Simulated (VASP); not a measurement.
# SnSe2 (P-3m1) in VASP: settings compared

Aim: see how the results for SnSe2 move with the level of theory and the settings. Levels: r2SCANh, HSE06. Tasks: single point.

All numbers are computed with VASP 6.6.1; they aren't measurements. Logs are shortened: lines on timing, memory, paths and dates and some standing lists are left out, and cuts for length are marked.

**1. The cell of the first run**

The structure is trigonal, space group P-3m1 (No. 164). The conventional cell has a = 3.811 Å, b = 3.811 Å, c = 6.136 Å, α = 90.00°, β = 90.00°, γ = 120.00°. Sn (site symmetry -3m) has 6 Se at 2.68 Å within 3.5 Å. Within 3.5 Å of Se (site symmetry 3m) lie 3 Sn at 2.68 Å.

**2. Single point, r2SCANh**

File POSCAR:

```
SnSe2
1.0
    3.8110000000      0.0000000000      0.0000000000
   -1.9055000000      3.3004228138      0.0000000000
    0.0000000000      0.0000000000      6.1360000000
Sn Se
1 2
Direct
    0.0000000000      0.0000000000      0.0000000000
    0.6666666667      0.3333333333      0.7510000000
    0.3333333333      0.6666666667      0.2490000000
```

File INCAR.step1:

```
  ALGO = Normal
  EDIFF = 1E-5
  ENCUT = 440
  GGA = PE
  GGA_COMPAT = False
  ISIF = 2
  ISMEAR = -1
  LASPH = True
  LREAL = False
  LWAVE = True
  NBANDS = 20
  NELM = 120
  PREC = Accurate
  SIGMA = 0.05
```

File INCAR.step2:

```
  AEXX = 0.1
  ALGO = Normal
  EDIFF = 1E-6
  ENCUT = 440
  GGA_COMPAT = False
  ISIF = 2
  ISMEAR = -1
  ISTART = 1
  LASPH = True
  LCHARG = True
  LELF = True
  LHFCALC = True
  LMIXTAU = True
  LREAL = False
  LVHAR = True
  LWAVE = False
  METAGGA = R2SCAN
  NBANDS = 20
  NELM = 120
  PREC = Accurate
  PRECFOCK = Normal
  SIGMA = 0.05
```

File KPOINTS:

```
k-points
0
Gamma
  4 4 3
```

Potentials or basis: VASP PAW PBE potentials, release 64 (Sn_d, Se).

The run is started by

```console
$ cat potpaw_PBE.64/Sn_d/POTCAR potpaw_PBE.64/Se/POTCAR > POTCAR
$ cp INCAR.step1 INCAR
$ mpirun -np 1 vasp_std > vasp.out
$ cp INCAR.step2 INCAR
$ mpirun -np 1 vasp_std > vasp.out
```

OUTCAR:

```text
AEXX = 0.1
   EDIFF = 1E-6
   ENCUT = 440
   ISIF = 2
   ISMEAR = -1
   ISTART = 1
   LASPH = True
   LHFCALC = True
   LREAL = False
   METAGGA = R2SCAN
   NELM = 120
   PREC = Accurate
   PRECFOCK = Normal

 ion  position               nearest neighbor table
   1  0.000  0.000  0.000-   2 2.68   3 2.68   3 2.68   2 2.68   2 2.68   3 2.68
   2  0.667  0.333  0.751-   1 2.68   1 2.68   1 2.68
   3  0.333  0.667  0.249-   1 2.68   1 2.68   1 2.68

  LATTYP: Found a hexagonal cell.
 ALAT       =     3.8110000000
 C/A-ratio  =     1.6100760955

  Lattice vectors:

 A1 = (   3.8110000000,   0.0000000000,   0.0000000000)
 A2 = (  -1.9055000000,   3.3004228138,   0.0000000000)
 A3 = (   0.0000000000,   0.0000000000,   6.1360000000)

Analysis of symmetry for initial positions (statically):
=====================================================================
 Subroutine PRICEL returns:
 Original cell was already a primitive cell.

 Routine SETGRP: Setting up the symmetry group for a
 hexagonal supercell.

 Subroutine GETGRP returns: Found 12 space group operations
 (whereof 12 operations were pure point group operations)
 out of a pool of 24 trial point group operations.

The static configuration has the point symmetry D_3d.

Analysis of symmetry for dynamics (positions and initial velocities):
=====================================================================
 Subroutine PRICEL returns:
 Original cell was already a primitive cell.

 Routine SETGRP: Setting up the symmetry group for a
 hexagonal supercell.

 Subroutine GETGRP returns: Found 12 space group operations
 (whereof 12 operations were pure point group operations)
 out of a pool of 24 trial point group operations.

The dynamic configuration has the point symmetry D_3d.

 Subroutine INISYM returns: Found 12 space group operations
 (whereof 12 operations are pure point group operations),
 and found     1 'primitive' translations

----------------------------------------------------------------------------------------

                                     Primitive cell

  volume of cell :      77.1781

  direct lattice vectors                    reciprocal lattice vectors
     3.811000000  0.000000000  0.000000000     0.262398321  0.151495741  0.000000000
    -1.905500000  3.300422814  0.000000000     0.000000000  0.302991482  0.000000000
     0.000000000  0.000000000  6.136000000     0.000000000  0.000000000  0.162972621

  length of vectors
     3.811000000  3.811000000  6.136000000     0.302991482  0.302991482  0.162972621

  position of ions in fractional coordinates (direct lattice)
     0.000000000  0.000000000  0.000000000
     0.666666667  0.333333333  0.751000000
     0.333333333  0.666666667  0.249000000

  ion indices of the primitive-cell ions
   primitive index   ion index
                 1           1
                 2           2
                 3           3

----------------------------------------------------------------------------------------

 KPOINTS: k-points

Automatic generation of k-mesh.
 Grid dimensions read from file:
 generate k-points for:    4    4    3

 Generating k-lattice:

  Cartesian coordinates                     Fractional coordinates (reciprocal lattice)
     0.065599580  0.037873935  0.000000000     0.250000000  0.000000000  0.000000000
     0.000000000  0.075747871  0.000000000     0.000000000  0.250000000  0.000000000
     0.000000000  0.000000000  0.054324207     0.000000000  0.000000000  0.333333333

  Length of vectors
     0.075747871  0.075747871  0.054324207

  Shift w.r.t. Gamma in fractional coordinates (k-lattice)
     0.000000000  0.000000000  0.000000000

 Subroutine IBZKPT returns following result:
 ===========================================

 Found      9 irreducible k-points:

 Following reciprocal coordinates:
            Coordinates               Weight
  0.000000  0.000000  0.000000      1.000000
  0.250000 -0.000000  0.000000      6.000000
  0.500000 -0.000000  0.000000      3.000000
  0.250000  0.250000  0.000000      6.000000
  0.000000  0.000000  0.333333      2.000000
  0.250000 -0.000000  0.333333      6.000000
  0.000000  0.250000  0.333333      6.000000
  0.500000 -0.000000  0.333333      6.000000
  0.250000  0.250000  0.333333     12.000000
   k-points           NKPTS =      9   k-points in BZ     NKDIM =     48   number of bands    NBANDS=     20
   number of dos      NEDOS =    301   number of ions     NIONS =      3
   total plane-waves  NPLWV =  32928
   dimension x,y,z NGX =    28 NGY =   28 NGZ =   42
   dimension x,y,z NGXF=    56 NGYF=   56 NGZF=   84
   ions per type =               1   2
   NGX,Y,Z   is equivalent  to a cutoff of  12.21, 12.21, 11.38 a.u.
   NGXF,Y,Z  is equivalent  to a cutoff of  24.43, 24.43, 22.76 a.u.
 SYSTEM =  unknown system
   PREC   = accura    normal or accurate (medium, high low for compatibility)
   ISTART =      1    job   : 0-new  1-cont  2-samecut
   ICHARG =      0    charge: 1-file 2-atom 10-const
   ISPIN  =      1    spin polarized calculation?
   LNONCOLLINEAR =      F non collinear calculations
   LSORBIT =      F    spin-orbit coupling
   LASPH  =      T    aspherical Exc in radial PAW
   ENCUT  =  440.0 eV  32.34 Ry    5.69 a.u.   6.52  6.52 10.49*2*pi/ulx,y,z
   NELM   =    120;   NELMIN=  2; NELMDL=  0     # of ELM steps
   EDIFF  = 0.1E-05   stopping-criterion for ELM
   LREAL  =      F    real-space projection
   EDIFFG = 0.1E-04   stopping-criterion for IOM
   NSW    =      0    number of steps for IOM
   IBRION =     -1    ionic relax: 0-MD 1-quasi-New 2-CG
   NFREE  =      0    steps in history (QN), initial steepest desc. (CG)
   ISIF   =      2    stress and relaxation
   ISYM   =      3    0-nonsym 1-usesym 2-fastsym
   POTIM  = 0.5000    time-step for ionic-motion
   TEBEG  =    0.0;   TEEND  =   0.0 temperature during run
   PSTRESS=    0.0 pullay stress
   NELECT =      26.0000    total number of electrons
   NUPDOWN=      -1.0000    fix difference up-down
   EMIN   =  10.00;   EMAX   =-10.00  energy-range for DOS
   EFERMI =   0.00;   METHOD = LEGACY
   ISMEAR =    -1;   SIGMA  =   0.05  broadening in eV -4-tet -1-fermi 0-gaus
   EFERMI_NEDOS =   21; number of points for ismear=-14 and -15
   IALGO  =     38    algorithm
   IMIX   =      1    mixing-type and parameters
     AMIX     =   0.40;   BMIX     =  1.00
     AMIX_MAG =   1.60;   BMIX_MAG =  1.00
  volume/ion in A,a.u.               =      25.73       173.61
  Fermi-wavevector in a.u.,A,eV,Ry     =   1.139116  2.152617 17.654722  1.297585
  Thomas-Fermi vector in A             =   2.275820
   LORBIT       =      0    0 simple, 1 ext, 2 COOP (PROOUT), +10 PAW based schemes
   METAGGA = R2SCAN    functional components
   LHFCALC =     T    Hartree Fock is set to
   PRECFOCK=normal    Normal, Fast or Accurate (Low or Medium for compatibility)
   ENCUT4O =  -1.0   cutoff for four orbital integrals eV
   NKREDX  =     1    reduce k-point grid by
   NKREDY  =     1    reduce k-point grid by
   NKREDZ  =     1    reduce k-point grid by
   AEXX    =    0.1000 exact exchange contribution
   HFSCREEN=    0.0000 screening length (either q_TF or 0.3 A-1)
   HFSCREENC=   0.0000 screening length for correlation (either q_TF or 0.3 A-1)
   ENCUTFOCK=  -1.0 apply spherical cutoff to Coloumb kernel
   IVDW    =     0    specifies the selected vdW correction
   LEPSILON=     F    determine dielectric tensor
   LRPA    =     F    only Hartree local field effects (RPA)
 non-spin polarized calculation
  energy-cutoff  :      440.00
  volume of cell :       77.18
 maximum number of plane-waves:      1641
 NGX is ok and might be reduce to    28

 number of electron      25.9999996 magnetization

 Free energy of the ion-electron system (eV)
  ---------------------------------------------------
  ext. energy  EPLUGINS =         0.00000000
  ---------------------------------------------------
  free energy    TOTEN  =       -52.05191861 eV

  energy without entropy =      -52.05191857  energy(sigma->0) =      -52.05191859

 E-fermi :   4.3223     XC(G=0):  -9.1281

 val. band max:        3.5677397187   @ k =   0.0000   0.0000   0.0000
 cond. band min:       5.1458502780   @ k =   0.5000  -0.0000   0.3333
 fundamental gap:      1.5781105593
 Fermi energy:         4.3222936878

 k-point     1 :       0.0000    0.0000    0.0000
  band No.  band energies     occupation
      1     -19.1324      2.00000
      2     -19.1324      2.00000
      3     -19.0715      2.00000
      4     -19.0561      2.00000
      5     -19.0561      2.00000
      6     -11.4173      2.00000
[... 12 lines left out ...]
     19      13.7091      0.00000
     20      13.7091      0.00000

 k-point     2 :       0.2500   -0.0000    0.0000
  band No.  band energies     occupation
      1     -19.1670      2.00000
      2     -19.1201      2.00000
      3     -19.0686      2.00000
      4     -19.0512      2.00000
      5     -19.0456      2.00000
      6     -10.7698      2.00000
[... 12 lines left out ...]
     19      12.9669      0.00000
     20      14.4501      0.00000

 k-point     3 :       0.5000   -0.0000    0.0000
  band No.  band energies     occupation
      1     -19.2032      2.00000
      2     -19.1149      2.00000
      3     -19.0776      2.00000
      4     -19.0325      2.00000
      5     -19.0278      2.00000
      6      -9.6323      2.00000
[... 12 lines left out ...]
     19      14.9100      0.00000
     20      15.5896      0.00000

 k-point     4 :       0.2500    0.2500    0.0000
  band No.  band energies     occupation
      1     -19.1789      2.00000
      2     -19.1363      2.00000
      3     -19.0614      2.00000
      4     -19.0493      2.00000
      5     -19.0309      2.00000
      6      -9.7331      2.00000
[... 84 lines left out ...]
 k-point     8 :       0.5000   -0.0000    0.3333
  band No.  band energies     occupation
      1     -19.2034      2.00000
      2     -19.1149      2.00000
      3     -19.0776      2.00000
      4     -19.0324      2.00000
      5     -19.0278      2.00000
      6      -9.5588      2.00000
[... 12 lines left out ...]
     19      14.2627      0.00000
     20      16.5483      0.00000

 k-point     9 :       0.2500    0.2500    0.3333
  band No.  band energies     occupation
      1     -19.1791      2.00000
      2     -19.1364      2.00000
      3     -19.0614      2.00000
      4     -19.0492      2.00000
      5     -19.0308      2.00000
      6      -9.6499      2.00000
[... 12 lines left out ...]
     19      12.4330      0.00000
     20      14.2645      0.00000

------------------------ aborting loop because EDIFF is reached ----------------------------------------

  FORCE on cell =-STRESS in cart. coord.  units (eV):
  Direction    XX          YY          ZZ          XY          YZ          ZX
  --------------------------------------------------------------------------------------
  -------------------------------------------------------------------------------------
  Total        1.4166002      1.4166002      1.6408253      0.0000000      0.0000000     -0.0000000
  in kB       29.4078996     29.4078996     34.0626989      0.0000000      0.0000000     -0.0000000
  external PRESSURE =      30.9594994 kB  Pullay stress =       0.0000000 kB

 VOLUME and BASIS-vectors are now :
 -----------------------------------------------------------------------------
  energy-cutoff  :      440.00
  volume of cell :       77.18
      direct lattice vectors                 reciprocal lattice vectors
     3.811000000  0.000000000  0.000000000     0.262398321  0.151495741  0.000000000
    -1.905500000  3.300422814  0.000000000     0.000000000  0.302991482  0.000000000
     0.000000000  0.000000000  6.136000000     0.000000000  0.000000000  0.162972621

 POSITION                                       TOTAL-FORCE (eV/Angst)
 -----------------------------------------------------------------------------------
      0.00000      0.00000      0.00000         0.000000      0.000000     -0.000000
      1.90550      1.10014      4.60814         0.000000      0.000000     -0.326779
     -0.00000      2.20028      1.52786        -0.000000     -0.000000      0.326779
 -----------------------------------------------------------------------------------
    total drift:                               -0.000000      0.000000     -0.000000

  FREE ENERGIE OF THE ION-ELECTRON SYSTEM (eV)
  ---------------------------------------------------
  free  energy   TOTEN  =       -52.0519186050 eV

  energy  without entropy=      -52.0519185745  energy(sigma->0) =      -52.05191859
```

It took 17 min on 1 thread of Oxide Virtual Turin-like, shared host; peak memory 0.17 GiB.

Results:

```
Free energy            : -52.0519 eV
Pressure               : 3.1 GPa
Largest force          : 0.327 eV/Å
Band gap on the k mesh : 1.58 eV (least direct gap 2.05 eV)
```

Forces in eV/Å, atoms in the order of the input:
```
Sn   0.000  0.000  0.000
Se   0.000  0.000 -0.327
Se   0.000  0.000  0.327
```

Stress tensor (GPa, compression positive):
```
2.94 0.00 0.00
0.00 2.94 0.00
0.00 0.00 3.41
```

Levels at points of the mesh, in eV from the valence-band top:
| k point | band 10 | band 11 | band 12 | band 13 | band 14 | band 15 | band 16 | band 17 |
| --- | --- | --- | --- | --- | --- | --- | --- | --- |
| (0.00, 0.00, 0.00) | -0.75 | -0.41 | -0.41 | 0.00 | 2.05 | 4.00 | 5.67 | 5.67 |
| (0.50, 0.00, 0.00) | -3.07 | -2.86 | -1.20 | -0.32 | 1.93 | 4.87 | 6.48 | 6.57 |

Caveat: the k points lie up to 0.48 Å⁻¹ apart; the PAW data sets were made with another functional, which shifts forces and pressure a little; spin-orbit coupling is left out, which moves the levels of the heavy elements. A k mesh can miss the band edges.

(Continued in part 2 of 2.)
